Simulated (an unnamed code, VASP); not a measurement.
# Ga2Te3O: VASP beside the unnamed code

```
Ga Te O
1.0
     6.19507    0.00000    0.00000
    -3.09753    5.36509    0.00000
     0.00000    0.00000    4.57556
Ga Te O
2 3 1
Direct
  0.66667 0.33333 0.49615
  0.33333 0.66667 0.49615
  0.00000 0.50000 0.99502
  0.50000 0.00000 0.99502
  0.50000 0.50000 0.99502
  0.00000 0.00000 0.19263
```

Change from the starting cell: species swapped into the NaSn2Pd3 type (P6mm, No. 183).

Alike in both runs: task relaxation of cell and atoms; functional PBE; k mesh 3 × 3 × 4; occupations gaussian, width 0.1 eV; no spin polarisation.

|  | VASP | unnamed code |
| --- | --- | --- |
| version | VASP 6.6.1 | unnamed code |
| potentials or method | VASP PAW PBE potentials, release 64 (Ga_d, Te, O), cutoff 600 eV | scalar-relativistic, plane waves, PAW |
| valence electrons in the cell | 50 | 80 |

The unnamed code gave:

* relaxed volume (Å³/atom): 29.72
* relaxed cell length with the largest relative difference (Å): 5.840

**Question.** What did VASP give for the same quantities?

**Answer.** Relaxed volume (Å³/atom): 29.95; relaxed cell length with the largest relative difference (Å): 5.867.

VASP's potentials hold 50 valence electrons a cell and the unnamed code's 80, so a difference there can come from the potentials and not from the codes.

Spin-orbit coupling is off throughout. Noted on VASP's run: the volume moved by over 15 %.

Time and hardware:

|  | VASP | unnamed code |
| --- | --- | --- |
| wall time | not given | 5.6 min |
| run on | 1 core | 1 thread |
| processor | Intel Xeon 6975P-C (Granite Rapids) | AMD EPYC (Zen 3) |
| launch command | `mpirun -np 1 vasp_std > vasp.out` | `dft run input.yaml --threads 1 --pin off --max-ram 2560MiB --backend cpu --events-out ev --progress --plain --runs-dir out` |

Each time is that of a single run on a host shared with other jobs, which can slow it. The unnamed code's time covers its whole relaxation, of 22 steps. The unnamed code was a development build.
